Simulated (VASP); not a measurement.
# NbCd3 (P1) in VASP: single point with PBEsol

Aim: the single point of NbCd3 with PBEsol.

Everything below comes from runs of VASP 6.6.1. Logs are shortened: lines on timing, memory, paths and dates and some standing lists are left out, and cuts for length are marked.

### 1 The cell of the first run

The typed cell holds 4 atoms: a = 4.215 Å, b = 4.215 Å, c = 4.215 Å, α = 90.00°, β = 90.00°, γ = 90.00°.

### 2 Single point, PBEsol

File INCAR:

```
ALGO = Normal
EDIFF = 1E-7
ENCUT = 520
GGA = PS
ISIF = 2
ISMEAR = -1
LASPH = True
LCHARG = True
LELF = True
LREAL = False
LVHAR = True
LWAVE = False
NBANDS = 32
NELM = 60
PREC = Accurate
SIGMA = 0.08
```

File KPOINTS:

```
k-points
0
Gamma
  5 5 5
```

File POSCAR:

```
NbCd3
1.0
    4.2150000000      0.0000000000      0.0000000000
    0.0000000000      4.2150000000      0.0000000000
    0.0000000000      0.0000000000      4.2150000000
Nb Cd
1 3
Direct
   -0.0173599051      0.0274588375      0.0204284698
   -0.0070671412      0.4715558719      0.5190944247
    0.4906182681     -0.0044868327      0.4806033215
    0.5158289442      0.5077795967     -0.0212609727
```

Potentials or basis: VASP PAW PBE potentials, release 64 (Nb_sv, Cd).

On the command line:

```console
$ cat potpaw_PBE.64/Nb_sv/POTCAR potpaw_PBE.64/Cd/POTCAR > POTCAR
$ mpirun -np 1 vasp_std > vasp.out
```

OUTCAR:

```text
EDIFF = 1E-7
   ENCUT = 520
   GGA = PS
   ISIF = 2
   ISMEAR = -1
   LASPH = True
   LREAL = False
   NELM = 60
   PREC = Accurate

 ion  position               nearest neighbor table
   1  0.983  0.027  0.020-   2 2.81   2 2.82   4 2.83   3 2.84   3 2.89   4 2.95   4 3.03   3 3.08
                             3 3.13   4 3.14   2 3.15   2 3.16
   2  0.993  0.472  0.519-   4 2.80   1 2.81   1 2.82   3 2.91   3 2.92   4 2.94   4 3.04   3 3.05
                             3 3.06   1 3.15   1 3.16   4 3.17
   3  0.491  0.996  0.481-   1 2.84   1 2.89   2 2.91   2 2.92   4 2.94   4 2.95   4 3.01   4 3.02
                             2 3.05   2 3.06   1 3.08   1 3.13
   4  0.516  0.508  0.979-   2 2.80   1 2.83   2 2.94   3 2.94   1 2.95   3 2.95   3 3.01   3 3.02
                             1 3.03   2 3.04   1 3.14   2 3.17

  LATTYP: Found a simple cubic cell.
 ALAT       =     4.2150000000

  Lattice vectors:

 A1 = (   4.2150000000,   0.0000000000,   0.0000000000)
 A2 = (   0.0000000000,   4.2150000000,   0.0000000000)
 A3 = (   0.0000000000,   0.0000000000,   4.2150000000)

Analysis of symmetry for initial positions (statically):
=====================================================================
 Subroutine PRICEL returns:
 Original cell was already a primitive cell.

 Routine SETGRP: Setting up the symmetry group for a
 simple cubic supercell.

 Subroutine GETGRP returns: Found  1 space group operations
 (whereof  1 operations were pure point group operations)
 out of a pool of 48 trial point group operations.

The static configuration has the point symmetry C_1 .

Analysis of symmetry for dynamics (positions and initial velocities):
=====================================================================
 Subroutine PRICEL returns:
 Original cell was already a primitive cell.

 Routine SETGRP: Setting up the symmetry group for a
 simple cubic supercell.

 Subroutine GETGRP returns: Found  1 space group operations
 (whereof  1 operations were pure point group operations)
 out of a pool of 48 trial point group operations.

The dynamic configuration has the point symmetry C_1 .

 Subroutine INISYM returns: Found  1 space group operations
 (whereof  1 operations are pure point group operations),
 and found     1 'primitive' translations

----------------------------------------------------------------------------------------

                                     Primitive cell

  volume of cell :      74.8846

  direct lattice vectors                    reciprocal lattice vectors
     4.215000000  0.000000000  0.000000000     0.237247924  0.000000000  0.000000000
     0.000000000  4.215000000  0.000000000     0.000000000  0.237247924  0.000000000
     0.000000000  0.000000000  4.215000000     0.000000000  0.000000000  0.237247924

  length of vectors
     4.215000000  4.215000000  4.215000000     0.237247924  0.237247924  0.237247924

  position of ions in fractional coordinates (direct lattice)
     0.982640095  0.027458837  0.020428470
     0.992932859  0.471555872  0.519094425
     0.490618268  0.995513167  0.480603321
     0.515828944  0.507779597  0.978739027

  ion indices of the primitive-cell ions
   primitive index   ion index
                 1           1
                 2           2
                 3           3
                 4           4

----------------------------------------------------------------------------------------

 KPOINTS: k-points

Automatic generation of k-mesh.
 Grid dimensions read from file:
 generate k-points for:    5    5    5

 Generating k-lattice:

  Cartesian coordinates                     Fractional coordinates (reciprocal lattice)
     0.047449585  0.000000000  0.000000000     0.200000000  0.000000000  0.000000000
     0.000000000  0.047449585  0.000000000     0.000000000  0.200000000  0.000000000
     0.000000000  0.000000000  0.047449585     0.000000000  0.000000000  0.200000000

  Length of vectors
     0.047449585  0.047449585  0.047449585

  Shift w.r.t. Gamma in fractional coordinates (k-lattice)
     0.000000000  0.000000000  0.000000000

 Subroutine IBZKPT returns following result:
 ===========================================

 Found     63 irreducible k-points:

 Following reciprocal coordinates:
            Coordinates               Weight
  0.000000  0.000000  0.000000      1.000000
  0.200000  0.000000  0.000000      2.000000
  0.000000  0.200000  0.000000      2.000000
  0.000000  0.000000  0.200000      2.000000
  0.400000  0.000000  0.000000      2.000000
  0.000000  0.400000  0.000000      2.000000
[... 16 lines left out ...]
  0.000000 -0.200000  0.400000      2.000000
  0.400000 -0.200000  0.000000      2.000000
 [... further k-points ...]
   k-points           NKPTS =     63   k-points in BZ     NKDIM =     63   number of bands    NBANDS=     32
   number of dos      NEDOS =    301   number of ions     NIONS =      4
   total plane-waves  NPLWV =  32768
   dimension x,y,z NGX =    32 NGY =   32 NGZ =   32
   dimension x,y,z NGXF=    64 NGYF=   64 NGZF=   64
   ions per type =               1   3
   NGX,Y,Z   is equivalent  to a cutoff of  12.62, 12.62, 12.62 a.u.
   NGXF,Y,Z  is equivalent  to a cutoff of  25.24, 25.24, 25.24 a.u.
 SYSTEM =  unknown system
   PREC   = accura    normal or accurate (medium, high low for compatibility)
   ISTART =      0    job   : 0-new  1-cont  2-samecut
   ICHARG =      2    charge: 1-file 2-atom 10-const
   ISPIN  =      1    spin polarized calculation?
   LNONCOLLINEAR =      F non collinear calculations
   LSORBIT =      F    spin-orbit coupling
   LASPH  =      T    aspherical Exc in radial PAW
   ENCUT  =  520.0 eV  38.22 Ry    6.18 a.u.   7.84  7.84  7.84*2*pi/ulx,y,z
   NELM   =     60;   NELMIN=  2; NELMDL= -5     # of ELM steps
   EDIFF  = 0.1E-06   stopping-criterion for ELM
   LREAL  =      F    real-space projection
   EDIFFG = 0.1E-05   stopping-criterion for IOM
   NSW    =      0    number of steps for IOM
   IBRION =     -1    ionic relax: 0-MD 1-quasi-New 2-CG
   NFREE  =      0    steps in history (QN), initial steepest desc. (CG)
   ISIF   =      2    stress and relaxation
   ISYM   =      2    0-nonsym 1-usesym 2-fastsym
   POTIM  = 0.5000    time-step for ionic-motion
   TEBEG  =    0.0;   TEEND  =   0.0 temperature during run
   PSTRESS=    0.0 pullay stress
   NELECT =      49.0000    total number of electrons
   NUPDOWN=      -1.0000    fix difference up-down
   EMIN   =  10.00;   EMAX   =-10.00  energy-range for DOS
   EFERMI =   0.00;   METHOD = LEGACY
   ISMEAR =    -1;   SIGMA  =   0.08  broadening in eV -4-tet -1-fermi 0-gaus
   EFERMI_NEDOS =   21; number of points for ismear=-14 and -15
   IALGO  =     38    algorithm
   IMIX   =      4    mixing-type and parameters
     AMIX     =   0.40;   BMIX     =  1.00
     AMIX_MAG =   1.60;   BMIX_MAG =  1.00
  volume/ion in A,a.u.               =      18.72       126.34
  Fermi-wavevector in a.u.,A,eV,Ry     =   1.421268  2.685807 27.483802  2.020002
  Thomas-Fermi vector in A             =   2.542096
   LORBIT       =      0    0 simple, 1 ext, 2 COOP (PROOUT), +10 PAW based schemes
   GGA     = PS    functional components
   LHFCALC =     F    Hartree Fock is set to
   AEXX    =    0.0000 exact exchange contribution
   IVDW    =     0    specifies the selected vdW correction
   LEPSILON=     F    determine dielectric tensor
   LRPA    =     F    only Hartree local field effects (RPA)
 non-spin polarized calculation
  energy-cutoff  :      520.00
  volume of cell :       74.88
 maximum number of plane-waves:      2030
   NGX = 15   NGY = 15   NGZ = 15

 number of electron      48.9999994 magnetization

 Free energy of the ion-electron system (eV)
  ---------------------------------------------------
  ext. energy  EPLUGINS =         0.00000000
  ---------------------------------------------------
  free energy    TOTEN  =       -13.83234585 eV

  energy without entropy =      -13.77552384  energy(sigma->0) =      -13.80393485

 E-fermi :   4.9952     XC(G=0): -12.1104

 val. band max:        4.9872835835   @ k =  -0.2000  -0.2000   0.2000
 cond. band min:       5.0034120728   @ k =   0.2000   0.2000   0.2000
 fundamental gap:      0.0161284893
 Fermi energy:         4.9951759046

 k-point     1 :       0.0000    0.0000    0.0000
  band No.  band energies     occupation
      1     -49.6906      2.00000
      2     -25.7943      2.00000
      3     -25.7894      2.00000
      4     -25.7822      2.00000
      5      -4.6049      2.00000
      6      -4.3988      2.00000
[... 24 lines left out ...]
     31      10.9261      0.00000
     32      12.8322      0.00000

 k-point     2 :       0.2000    0.0000    0.0000
  band No.  band energies     occupation
      1     -49.6903      2.00000
      2     -25.7957      2.00000
      3     -25.7904      2.00000
      4     -25.7885      2.00000
      5      -4.4743      2.00000
      6      -4.3407      2.00000
[... 24 lines left out ...]
     31      12.6138      0.00000
     32      12.8596      0.00000

 k-point     3 :       0.0000    0.2000    0.0000
  band No.  band energies     occupation
      1     -49.6903      2.00000
      2     -25.7994      2.00000
      3     -25.7924      2.00000
      4     -25.7827      2.00000
      5      -4.4687      2.00000
      6      -4.3558      2.00000
[... 24 lines left out ...]
     31      12.6535      0.00000
     32      12.8358      0.00000

 k-point     4 :       0.0000    0.0000    0.2000
  band No.  band energies     occupation
      1     -49.6903      2.00000
      2     -25.8013      2.00000
      3     -25.7907      2.00000
      4     -25.7826      2.00000
      5      -4.4707      2.00000
      6      -4.3359      2.00000
[... 24 lines left out ...]
     31      12.5940      0.00000
     32      12.8127      0.00000

 k-point     5 :       0.4000    0.0000    0.0000
  band No.  band energies     occupation
      1     -49.6899      2.00000
      2     -25.8049      2.00000
      3     -25.7937      2.00000
      4     -25.7900      2.00000
      5      -4.2427      2.00000
      6      -4.1705      2.00000
[... 584 lines left out ...]
     31      11.5957      0.00000
     32      12.5305      0.00000

 k-point    22 :       0.4000    0.0000    0.2000
  band No.  band energies     occupation
      1     -49.6897      2.00000
      2     -25.8039      2.00000
      3     -25.7996      2.00000
      4     -25.7906      2.00000
      5      -4.1626      2.00000
      6      -4.1099      2.00000
[... 24 lines left out ...]
     31      11.5702      0.00000
     32      12.3893      0.00000

 k-point    23 :       0.0000   -0.2000    0.4000
  band No.  band energies     occupation
      1     -49.6897      2.00000
      2     -25.8127      2.00000
      3     -25.7977      2.00000
      4     -25.7837      2.00000
      5      -4.1557      2.00000
      6      -4.1125      2.00000
[... 24 lines left out ...]
     31      11.5580      0.00000
     32      12.5015      0.00000

 k-point    24 :       0.4000   -0.2000    0.0000
  band No.  band energies     occupation
      1     -49.6897      2.00000
      2     -25.8048      2.00000
      3     -25.7965      2.00000
      4     -25.7928      2.00000
      5      -4.1692      2.00000
      6      -4.0755      2.00000
[... 24 lines left out ...]
     31      11.5983      0.00000
     32      12.6086      0.00000

 [... further k-points ...]

------------------------ aborting loop because EDIFF is reached ----------------------------------------

  FORCE on cell =-STRESS in cart. coord.  units (eV):
  Direction    XX          YY          ZZ          XY          YZ          ZX
  --------------------------------------------------------------------------------------
  -------------------------------------------------------------------------------------
  Total        1.9343262      1.5836508      2.1551616     -0.2880323      0.0054077     -0.3208545
  in kB       41.3854386     33.8826412     46.1102723     -6.1625292      0.1156998     -6.8647691
  external PRESSURE =      40.4594507 kB  Pullay stress =       0.0000000 kB

 VOLUME and BASIS-vectors are now :
 -----------------------------------------------------------------------------
  energy-cutoff  :      520.00
  volume of cell :       74.88
      direct lattice vectors                 reciprocal lattice vectors
     4.215000000  0.000000000  0.000000000     0.237247924  0.000000000  0.000000000
     0.000000000  4.215000000  0.000000000     0.000000000  0.237247924  0.000000000
     0.000000000  0.000000000  4.215000000     0.000000000  0.000000000  0.237247924

 POSITION                                       TOTAL-FORCE (eV/Angst)
 -----------------------------------------------------------------------------------
      4.14183      0.11574      0.08611         0.769794     -1.418348     -0.778845
      4.18521      1.98761      2.18798         0.263527      1.144312     -0.306492
      2.06796      4.19609      2.02574        -0.222905     -0.103442      0.550056
      2.17422      2.14029      4.12539        -0.810416      0.377477      0.535281
 -----------------------------------------------------------------------------------
    total drift:                               -0.000142      0.000346      0.000384

  FREE ENERGIE OF THE ION-ELECTRON SYSTEM (eV)
  ---------------------------------------------------
  free  energy   TOTEN  =       -13.8323458531 eV

  energy  without entropy=      -13.7755238369  energy(sigma->0) =      -13.80393485
```

It took 96 s on 1 thread of Intel Xeon Platinum 8488C (Sapphire Rapids), shared host; peak memory 0.25 GiB.

Results:

```yaml
Free_energy: -13.8323 eV
Pressure: 4.0 GPa
Largest_force: 1.792 eV/Å
Band_gap_on_the_k_mesh: zero (an odd number of electrons rules out a gap without spin polarisation)
```

Forces in eV/Å, atoms in the order of the input:
```
Nb   0.770 -1.418 -0.779
Cd   0.264  1.144 -0.306
Cd  -0.223 -0.103  0.550
Cd  -0.810  0.377  0.535
```

Caveat: the cell stands under pressure; the PAW data sets were made with another functional, which shifts forces and pressure a little.
